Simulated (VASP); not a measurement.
Set up this calculation in VASP 6.6.1, as the native input.

```
Task                   : single point
Functional             : revPBE
Potentials or basis    : VASP PAW PBE potentials, release 64 (Rb_sv)
Cutoff                 : 520 eV
k mesh                 : 13 × 13 × 13
Occupations            : fermi-dirac, width 0.1 eV
Spin                   : no spin polarisation
Dipole correction      : no
Further INCAR settings : ALGO = Normal; EDIFF = 1e-06; NBANDS = 10
```

The structure of Rb lies in POSCAR:

```
Rb
1.0
   -2.9567895867      2.9567895867      2.9567895867
    2.9567895867     -2.9567895867      2.9567895867
    2.9567895867      2.9567895867     -2.9567895867
Rb
1
Direct
    0.0000000000      0.0000000000      0.0000000000
```

These files were run (other wordings do the same):

INCAR

```
PREC = Accurate
ENCUT = 520
EDIFF = 1E-6
ISMEAR = -1
SIGMA = 0.1
LREAL = False
LASPH = True
NELM = 80
ALGO = Normal
ISIF = 2
LWAVE = False
LCHARG = False
GGA = RE
NBANDS = 10
```

KPOINTS

```
regular mesh
0
Gamma
  13 13 13
```

Potentials or basis: VASP PAW PBE potentials, release 64 (Rb_sv).

Run with:

```bash
$ cat potpaw_PBE.64/Rb_sv/POTCAR > POTCAR
$ mpirun -np 1 vasp_std > vasp.out
```

Results of the run:

The pressure is -0.1 GPa. The band gap on the k mesh is zero (an odd number of electrons rules out a gap without spin polarisation).

Caveat: the PAW data sets were made with another functional, which shifts forces and pressure a little.

Wall time 44 s on 1 thread of Intel Xeon 8481C (shared host), peak memory 0.27 GiB.
